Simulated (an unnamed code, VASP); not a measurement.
# One calculation of GaRe2Sb3, two programs

```
Ga Re Sb
1.0
     4.54961    0.00000    0.00000
    -2.27480    3.94008    0.00000
     0.00000    0.00000    7.44975
Ga Re Sb
1 2 3
Direct
  0.00000 0.00000 0.50000
  0.66667 0.33333 0.09491
  0.33333 0.66667 0.90509
  0.00000 0.00000 0.00000
  0.66667 0.33333 0.72643
  0.33333 0.66667 0.27357
```

Change from the starting cell: species swapped into the Ba2ClF3 type (P-3m1, No. 164).

Alike in both runs: functional PBE; k mesh 6 × 6 × 2; occupations gaussian, width 0.1 eV; no spin polarisation.

The unnamed code relaxed the structure, and its values are those at the end. VASP's run is a single point on that final structure, the one shown.

```csv
,VASP,unnamed code
version,VASP 6.6.1,unnamed code
potentials or method,"VASP PAW PBE potentials, release 64 (Ga_d, Re, Sb)","scalar-relativistic, plane waves, PAW"
plane-wave cutoff (eV),520,420
valence electrons in the cell,42,88
```

```csv
,VASP,unnamed code,unnamed code less VASP
gap on the k mesh at the Fermi level (eV),none,none,-
pressure (GPa),0.0,0.0,+0.05
rms of the force components (eV/Å),0.012,0.003,-0.0090
```

A gap of «none» marks a metal or a gap that the smearing closes. With one functional, cell and mesh, what is left measures potentials, basis and numerics. VASP's potentials hold 42 valence electrons a cell and the unnamed code's 88, so a difference there can come from the potentials and not from the codes.

The k mesh is coarse, so the values compare programs but aren't converged. Spin-orbit coupling is off throughout.

Run times:

|  | unnamed code | VASP |
| --- | --- | --- |
| wall time | 78 s | not given |
| run on | 1 thread | 1 core |
| processor | Intel Xeon Platinum 8259CL (Skylake/Cascade Lake) | Intel Xeon 6975P-C (Granite Rapids) |
| launch command | `dft run input.yaml --threads 1 --pin off --max-ram 2560MiB --backend cpu --events-out ev --progress --plain --runs-dir out` | `mpirun -np 1 vasp_std > vasp.out` |

Each run was timed once on a shared host, so it is rough. The unnamed code's time covers its whole relaxation, of 12 steps. The unnamed code was a development build. These times show the scale of the cost.
